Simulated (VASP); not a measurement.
Wanted: the native input for a VASP 6.6.1 run.

```yaml
Task: single point
Functional: PBE
Potentials_or_basis: VASP PAW PBE potentials, release 64 (K_sv)
Cutoff: 500 eV
k_mesh: 7 × 7 × 7
Occupations: fermi-dirac, width 0.05 eV
Spin: no spin polarisation
Dipole_correction: no
Further_INCAR_settings: ALGO = Normal; EDIFF = 1e-06; NBANDS = 10
```

The structure of K lies in POSCAR:

```
K
1.0
   -2.6975585167      2.6975585167      2.8054608574
    2.6975585167     -2.6975585167      2.8054608574
    2.6975585167      2.6975585167     -2.8054608574
K
1
Direct
    0.0000000000      0.0000000000      0.0000000000
```

These files were run (other wordings do the same):

INCAR

```
SYSTEM = K
PREC     = Accurate       ! precision mode
ENCUT    = 500            ! plane-wave cutoff, eV
EDIFF    = 1E-6           ! SCF threshold, eV
ISMEAR   = -1             ! smearing method
SIGMA    = 0.05           ! smearing width, eV
LREAL    = .FALSE.        ! projectors in reciprocal space
LASPH    = .TRUE.         ! aspherical terms in the spheres
NELM     = 120            ! most SCF steps
ALGO     = Normal         ! electronic algorithm
ISIF     = 2              ! what is computed and relaxed
LWAVE    = .FALSE.        ! write WAVECAR
LCHARG   = .FALSE.        ! write CHGCAR
GGA      = PE             ! functional
NBANDS   = 10             ! bands
GGA_COMPAT= .FALSE.
```

KPOINTS

```
Automatic mesh
0
G
  7 7 7
  0 0 0
```

Potentials or basis: VASP PAW PBE potentials, release 64 (K_sv).

The run is started by

```console
$ cat potpaw_PBE.64/K_sv/POTCAR > POTCAR
$ mpirun -np 1 vasp_std > vasp.out
```

Results of the run:

```json
{"Pressure": "-0.3 GPa", "Band gap on the k mesh": "zero (an odd number of electrons rules out a gap without spin polarisation)"}
```

Wall time 23 s on 1 thread of Intel(R) Xeon(R) Platinum 8375C CPU @ 2.90GHz (Ice Lake), on a shared host, peak memory 0.2 GiB.
